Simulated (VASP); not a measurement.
Here is a VASP 6.6.1 calculation.

File INCAR:

```
SYSTEM = Nb
PREC = Accurate
ENCUT = 500
EDIFF = 1E-6
ISMEAR = 0
SIGMA = 0.1
LREAL = .False.
LASPH = .True.
NELM = 200
ALGO = Normal
ISIF = 2
LWAVE = .False.
LCHARG = .False.
MAGMOM = 0 0 0
LORBIT = 11
LSORBIT = .True.
GGA_COMPAT = .False.
LORBMOM = .True.
LMAXMIX = 4
GGA = PE
NBANDS = 24
```

KPOINTS

```
regular mesh
0
Gamma
  18 18 18
  0 0 0
```

File POSCAR:

```
Nb
1.0
   -1.6720473643      1.6720473643      1.6720473643
    1.6720473643     -1.6720473643      1.6720473643
    1.6720473643      1.6720473643     -1.6720473643
Nb
1
Direct
    0.0000000000      0.0000000000      0.0000000000
```

Potentials or basis: VASP PAW PBE potentials, release 64 (Nb_sv).

Run with:

```console
$ cat potpaw_PBE.64/Nb_sv/POTCAR > POTCAR
$ mpirun -np 1 vasp_ncl > vasp.out
```

Problem. Estimate the pressure.

Solution. -5.1 GPa.

Problem. What does it give for the net moment?

Solution. 0.00 μB per cell.

Moments on the atoms (μB; x, y, z):
```
Nb  0.00 0.00 0.00
```

Caveat: the cell stands under tension.

The PBE single point with spin-orbit coupling behind this took 5 min (wall time) on one MPI rank of virtual AMD Turin. The host was shared, so the time is rough.
